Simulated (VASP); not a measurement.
# SnS2: phonons with PBE+D3(BJ)

SnS2:

```
Sn S
1.0
     3.66903    0.00000    0.00000
    -1.83451    3.17747    0.00000
     0.00000    0.00000    5.80801
Sn S
1 2
Direct
  0.00000 0.00000 0.00000
  0.33333 0.66667 0.25451
  0.66667 0.33333 0.74549
```

* Program: VASP 6.6.1
* Task: phonons
* Functional: PBE
* Dispersion: D3(BJ)
* Potentials or basis: VASP PAW PBE potentials, release 64 (Sn_d, S)
* Cutoff: 500 eV
* k mesh: 9 × 9 × 6
* Occupations: gaussian, width 0.01 eV
* Spin: no spin polarisation
* Dipole correction: no
* Further INCAR settings: ALGO = Normal; EDIFF = 1e-08; NBANDS = 20; IBRION = 6; POTIM = 0.015; NSW = 1

```
Highest phonon frequency at Γ, LO-TO splitting left out : 334 cm⁻¹
Dispersion energy per atom                              : -0.328 eV
```

Phonon frequencies in cm⁻¹ (negative: imaginary):
| q point | frequencies |
| --- | --- |
| (0.000, 0.000, 0.000) | 0 0 0 200 200 206 206 307 334 |

Run time: 19 min on 1 thread of Oxide Virtual Turin-like Processor (shared host), peak memory 0.52 GiB.
